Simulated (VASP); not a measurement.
Ti2SnTe2: single point with PBE

Crystal: Ti2SnTe2.

```xyz
5
Lattice="-2.2842 2.8891 4.3355 2.2842 -2.8891 4.3355 2.2842 2.8891 -4.3355" Properties=species:S:1:pos:R:3 pbc="T T T"
Ti    0.0000    1.4002    4.3355
Ti    2.2842    1.4889    0.0000
Sn    0.0000    0.0000    0.0000
Te    0.0000    2.8891    1.6804
Te    2.2842    0.0000    2.6551
```

The cell was generated, and may not be a known phase.

- Program: VASP 6.6.1
- Task: single point
- Functional: PBE
- Potentials or basis: VASP PAW PBE potentials, release 64 (Ti_sv, Sn_d, Te)
- Cutoff: 500 eV
- k mesh: 4 × 4 × 4
- Occupations: gaussian, width 0.2 eV
- Spin: no spin polarisation

```
Pressure               : 0.3 GPa
Largest force          : 0.046 eV/Å
Band gap on the k mesh : zero (bands 25 and 26 overlap by 0.55 eV)
```

Forces on the atoms (eV/Å):
```
Ti   0.000  0.046  0.000
Ti   0.000 -0.046  0.000
Sn   0.000  0.000  0.000
Te   0.000  0.000  0.020
Te   0.000  0.000 -0.020
```

Stress tensor (GPa, compression positive):
```
0.02 0.00 0.00
0.00 0.47 0.00
0.00 0.00 0.41
```

Levels at points of the mesh, in eV from the Fermi level:
```
           k point  band 21  band 22  band 23  band 24  band 25  band 26  band 27  band 28  band 29  band 30
(0.00, 0.00, 0.00)    -3.59    -3.18    -1.44    -1.28    -0.24     0.34     0.61     1.38     1.57     1.65
(0.50, 0.00, 0.00)    -2.66    -1.93    -1.47    -1.05    -0.03    -0.01     0.42     0.75     1.13     1.29
(0.00, 0.50, 0.00)    -3.48    -3.14    -1.25    -0.48    -0.11     0.55     0.64     0.67     0.75     1.60
(0.50, 0.50, 0.00)    -2.02    -1.82    -1.82    -0.67     0.23     0.23     0.41     0.69     0.93     1.30
(0.50, 0.50, 0.50)    -2.20    -1.40    -1.07    -0.91    -0.73     0.15     0.64     0.67     0.80     1.64
```

It took 2.3 min on 1 thread of Intel Xeon 8481C (shared host), peak memory 0.29 GiB.

Caveat: the k points lie up to 0.39 Å⁻¹ apart, too coarse for converged energies and pressures of a metal; spin-orbit coupling is left out, which moves the levels of the heavy elements.
